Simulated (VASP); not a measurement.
# Al2BSe (P-3m1) in VASP: notebook, part 2 of 2

VASP 6.6.1.

## (3) Relaxation of cell and atoms, PBE

This run uses another cell than the first one, of 13.76 Å³/atom.

File INCAR:

```
SYSTEM = Al2BSe
ALGO = Normal
EDIFF = 1E-7
EDIFFG = -0.04
ENCUT = 500
GGA = PE
GGA_COMPAT = .FALSE.
IBRION = 2
ISIF = 3
ISMEAR = 0
LASPH = .TRUE.
LCHARG = .FALSE.
LREAL = .FALSE.
LWAVE = .FALSE.
NELM = 120
NELMIN = 4
NSW = 90
PREC = Accurate
SIGMA = 0.1
```

File KPOINTS:

```
k-points
0
G
  6 6 4
  0 0 0
```

File POSCAR:

```
Al2BSe
1.0
    3.3863991600      0.0000000000      0.0000000000
   -1.6931995800      2.9327077000      0.0000000000
    0.0000000000      0.0000000000      5.5433796400
Al B Se
2 1 1
Direct
    0.3333333300      0.6666666700      0.7991771500
    0.6666666700      0.3333333300      0.2008228500
    0.0000000000      0.0000000000      0.0000000000
    0.0000000000      0.0000000000      0.5000000000
```

Potentials or basis: VASP PAW PBE potentials, release 64 (Al, B, Se).

The run is started by

```console
$ cat potpaw_PBE.64/Al/POTCAR potpaw_PBE.64/B/POTCAR potpaw_PBE.64/Se/POTCAR > POTCAR
$ mpirun -np 1 vasp_std > vasp.out
```

OUTCAR:

```text
SYSTEM = Al2BSe
   EDIFF = 1E-7
   EDIFFG = -0.04
   ENCUT = 500
   GGA = PE
   IBRION = 2
   ISIF = 3
   ISMEAR = 0
   LASPH = .TRUE.
   LREAL = .FALSE.
   NELM = 120
   NELMIN = 4
   NSW = 90
   PREC = Accurate

 ion  position               nearest neighbor table
   1  0.333  0.667  0.799-   3 2.25   3 2.25   3 2.25   4 2.56   4 2.56   4 2.56   2 2.96   2 2.96
                             2 2.96
   2  0.667  0.333  0.201-   3 2.25   3 2.25   3 2.25   4 2.56   4 2.56   4 2.56   1 2.96   1 2.96
                             1 2.96
   3  0.000  0.000  0.000-   1 2.25   2 2.25   2 2.25   1 2.25   2 2.25   1 2.25
   4  0.000  0.000  0.500-   1 2.56   2 2.56   2 2.56   1 2.56   2 2.56   1 2.56

  LATTYP: Found a hexagonal cell.
 ALAT       =     3.3863991600
 C/A-ratio  =     1.6369539969

  Lattice vectors:

 A1 = (   3.3863991600,   0.0000000000,   0.0000000000)
 A2 = (  -1.6931995800,   2.9327077000,   0.0000000000)
 A3 = (   0.0000000000,   0.0000000000,   5.5433796400)

Analysis of symmetry for initial positions (statically):
=====================================================================
 Subroutine PRICEL returns:
 Original cell was already a primitive cell.
[... 166 lines left out ...]

 number of electron      15.0000001 magnetization

 Free energy of the ion-electron system (eV)
  ---------------------------------------------------
  ext. energy  EPLUGINS =         0.00000000
  ---------------------------------------------------
  free energy    TOTEN  =       -16.79624029 eV

  energy without entropy =      -16.78455304  energy(sigma->0) =      -16.79039667

------------------------ aborting loop because EDIFF is reached ----------------------------------------

  FORCE on cell =-STRESS in cart. coord.  units (eV):
  Direction    XX          YY          ZZ          XY          YZ          ZX
  --------------------------------------------------------------------------------------
  -------------------------------------------------------------------------------------
  Total        4.6200302      4.6200302      4.0729394      0.0000000     -0.0000000      0.0000000
  in kB      134.4540386    134.4540387    118.5323727      0.0000000     -0.0000000      0.0000000
  external PRESSURE =     129.1468167 kB  Pullay stress =       0.0000000 kB
[... 177 lines left out ...]
--------------------------------------- Ionic step        6  -------------------------------------------

 number of electron      15.0000000 magnetization

 Free energy of the ion-electron system (eV)
  ---------------------------------------------------
  ext. energy  EPLUGINS =         0.00000000
  ---------------------------------------------------
  free energy    TOTEN  =       -17.48696238 eV

  energy without entropy =      -17.48025608  energy(sigma->0) =      -17.48360923

 E-fermi :   7.1010     XC(G=0): -10.3278

 val. band max:        7.0702066869   @ k =   0.1667   0.0000   0.0000
 cond. band min:       7.1288527247   @ k =   0.0000   0.0000   0.2500
 fundamental gap:      0.0586460378
 Fermi energy:         7.1010477146

 k-point     1 :       0.0000    0.0000    0.0000
  band No.  band energies     occupation
      1      -7.8818      2.00000
      2      -3.2607      2.00000
      3      -0.7520      2.00000
      4       5.3720      2.00000
      5       5.3720      2.00000
      6       7.5576      0.00000
      7       7.5576      0.00000
      8       8.7930      0.00000
      9       9.0393      0.00000
     10      10.2929      0.00000
     11      10.2929      0.00000
[... 351 lines left out ...]
  FREE ENERGIE OF THE ION-ELECTRON SYSTEM (eV)
  ---------------------------------------------------
  free  energy   TOTEN  =       -17.4869623836 eV

  energy  without entropy=      -17.4802560803  energy(sigma->0) =      -17.48360923

 reached required accuracy - stopping structural energy minimisation
```

OSZICAR:

```text
N       E                     dE             d eps       ncg     rms          rms(c)
DAV:   1     0.379930148709E+02    0.37993E+02   -0.59729E+03   528   0.110E+03
DAV:   2    -0.158942055131E+02   -0.53887E+02   -0.49905E+02   742   0.154E+02
DAV:   3    -0.187800327487E+02   -0.28858E+01   -0.27808E+01   668   0.374E+01
[... 53 lines left out ...]
DAV:   1    -0.174869661369E+02   -0.27340E-03   -0.46393E-03   572   0.564E-01    0.317E-02
DAV:   2    -0.174869724961E+02   -0.63592E-05   -0.24934E-04   600   0.126E-01    0.211E-02
DAV:   3    -0.174869628516E+02    0.96445E-05   -0.34023E-05   596   0.376E-02    0.678E-03
DAV:   4    -0.174869623565E+02    0.49508E-06   -0.24227E-06   600   0.132E-02    0.449E-03
DAV:   5    -0.174869623836E+02   -0.27076E-07   -0.86636E-07   638   0.690E-03
   6 F= -.17486962E+02 E0= -.17483609E+02  d E =-.136174E+00
```

It took 43 s on 1 thread of Intel Xeon (Emerald Rapids), shared host; peak memory 0.19 GiB.

Results:

* Free energy: -17.4870 eV
* Relaxed volume: 15.42 Å³/atom
* Relaxed cell: a = 3.563 Å, b = 3.563 Å, c = 5.612 Å, α = 90.00°, β = 90.00°, γ = 120.00°
* Space group after relaxing (to 0.1 Å): P-3m1 (No. 164)
* Energy gained by relaxing: 172.7 meV/atom
* Ionic steps: 6
* Pressure after relaxing: -0.3 GPa
* Largest force after relaxing: 0.013 eV/Å
* Band gap on the k mesh: zero (an odd number of electrons rules out a gap without spin polarisation)

Forces in eV/Å, atoms in the order of the input:
```
Al   0.000  0.000 -0.013
Al   0.000  0.000  0.013
B    0.000  0.000  0.000
Se   0.000  0.000  0.000
```

Step by step:
| step | energy change (eV) | largest force (eV/Å) | pressure (GPa) | volume (Å³) |
| --- | --- | --- | --- | --- |
| 1 | 0.0000 | 2.3777 | 12.91 | 55.05 |
| 2 | -0.5534 | 0.9318 | -4.44 | 64.37 |
| 3 | -0.5545 | 1.0050 | -3.73 | 63.79 |
| 4 | -0.6860 | 0.2048 | -1.10 | 62.10 |
| 5 | -0.6905 | 0.0342 | -0.50 | 61.79 |
| 6 | -0.6907 | 0.0128 | -0.33 | 61.70 |

Final structure:
```yaml
crystal:
  lattice:
    - [3.56307, 0.00000, 0.00000]
    - [-1.78153, 3.08571, 0.00000]
    - [0.00000, 0.00000, 5.61157]
  atoms:
    - { symbol: Al, position: [0.33333, 0.66667, 0.83306] }
    - { symbol: Al, position: [0.66667, 0.33333, 0.16694] }
    - { symbol: B, position: [0.00000, 0.00000, 0.00000] }
    - { symbol: Se, position: [0.00000, 0.00000, 0.50000] }
```

Levels at points of the mesh, in eV from the Fermi level:
| k point | band 5 | band 6 | band 7 | band 8 | band 9 | band 10 | band 11 |
| --- | --- | --- | --- | --- | --- | --- | --- |
| (0.00, 0.00, 0.00) | -1.73 | 0.46 | 0.46 | 1.69 | 1.94 | 3.19 | 3.19 |
| (0.50, 0.00, 0.00) | -4.86 | -3.35 | -1.92 | -0.97 | 0.65 | 3.02 | 4.17 |
| (0.00, 0.00, 0.50) | -1.15 | -1.15 | -0.54 | -0.54 | 2.51 | 3.63 | 3.66 |
| (0.50, 0.00, 0.50) | -2.49 | -2.41 | -2.18 | -1.47 | 0.96 | 1.15 | 2.94 |

Caveat: an odd number of electrons without spin polarisation forces a metal; a magnetic or distorted state may lie lower.

The gap in the log of VASP goes by the Fermi energy; the results here count the filled bands.